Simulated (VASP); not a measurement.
Set up this calculation in VASP 6.6.1, as the native input.

- Task: single point
- Functional: PBE
- Potentials or basis: VASP PAW PBE potentials, release 64 (Si, O)
- Cutoff: 520 eV
- k mesh: 1 × 1 × 1
- Occupations: fermi-dirac, width 0.01 eV
- Spin: no spin polarisation
- Dipole correction: no
- Further INCAR settings: LREAL = Auto; ALGO = Normal; EDIFF = 1e-06; NBANDS = 154

The structure of Si16O31 (a cell with a defect) lies in POSCAR:

```
Si16O31
1.0
   -5.0813926900      5.0813926900      7.0944098900
    5.0813926900     -5.0813926900      7.0944098900
    5.0813926900      5.0813926900     -7.0944098900
Si O
16 31
Direct
    0.1131125890      0.0930749721      0.7031942261
    0.1480725029      0.6070972511      0.2405045377
    0.6136755609      0.1388663605      0.2428239806
    0.5953123848      0.6362426991      0.7332304798
    0.4861860334      0.2448212000     -0.0257139151
    0.4839825373      0.7609311193      0.4911772524
    0.9897250279      0.2759678512      0.5153267342
    0.9862706498      0.7704052234      0.0135779705
    0.0368337796      0.2301161255     -0.0012664835
    0.0115624414      0.7145255301      0.4828901543
    0.5052163814      0.2596164886      0.5109153451
    0.5166294686      0.7646928593      0.0324722985
    0.1378925173      0.1412491759      0.2884312608
    0.1386029158      0.6541089316      0.7929287787
    0.6543345971      0.1416595966      0.7705125817
    0.6355055158      0.6168367165      0.2598267012
    0.0962252871      0.1249588468      0.8677021771
    0.0476567530      0.6104663359      0.3285051170
    0.5649989374      0.2486714858      0.3838971162
    0.5491787642      0.7401588870      0.8810196875
    0.0368230702      0.4643423808      0.6740149225
    0.0098213747      0.9585794798      0.1534657027
    0.5190865022      0.4303760782      0.1304808623
    0.5369525316      0.9513723823      0.6419289354
    0.3025767085      0.1685616773      0.7895227243
    0.3739279375      0.6288923890      0.4689209525
    0.8049752045      0.2148557858      0.3386426921
    0.7931252382      0.6698699540      0.8568089037
    0.3214733721      0.1356977280      0.3846301830
    0.3265449930      0.6829438408      0.9354068441
    0.8407066439      0.1515519744      0.8769218936
    0.8214780159      0.6338193251      0.3914687609
    0.1165346766      0.2176745671      0.1738156356
    0.1251156293      0.7074525358      0.6603253684
    0.6234640755      0.2054744358      0.6424466085
    0.6192605056      0.6824138613      0.1363006251
    0.0962570733      0.4181047635      0.0731733449
    0.0483350721      0.9002852685      0.5457544160
    0.5107149795      0.4431366558      0.6327841984
    0.5735743743      0.9567007372      0.1900224129
    0.1096753098      0.2563380547      0.4484044314
    0.0701957287      0.7653401932      0.9093247229
    0.6126359265      0.2486409328      0.9194444880
    0.5791481022      0.7272791453      0.3953256760
    0.5099527943      0.1359333835      0.0557430841
    1.0033645801      0.1728576192      0.6018971937
    1.0748394894      0.6973510493      0.1345513015
```

These files were run (other wordings do the same):

INCAR

```
  PREC = Accurate
  ENCUT = 520
  EDIFF = 1E-6
  ISMEAR = -1
  SIGMA = 0.01
  LREAL = Auto
  LASPH = True
  NELM = 120
  ALGO = Normal
  ISIF = 2
  LWAVE = False
  LCHARG = True
  GGA = PE
  LELF = True
  LVHAR = True
  NBANDS = 154
  GGA_COMPAT = False
```

KPOINTS

```
Automatic mesh
0
Gamma
  1 1 1
```

Potentials or basis: VASP PAW PBE potentials, release 64 (Si, O).

The run is started by

```bash
$ cat potpaw_PBE.64/Si/POTCAR potpaw_PBE.64/O/POTCAR > POTCAR
$ mpirun -np 1 vasp_gam > vasp.out
```

It gave:

The pressure is -0.3 GPa. The largest force is 0.127 eV/Å and the band gap on the k mesh is 1.86 eV.

Caveat: the k points lie up to 0.76 Å⁻¹ apart.

Run time: 7.1 min on 1 thread of Intel Xeon 8259CL, on a shared host, peak memory 0.92 GiB.
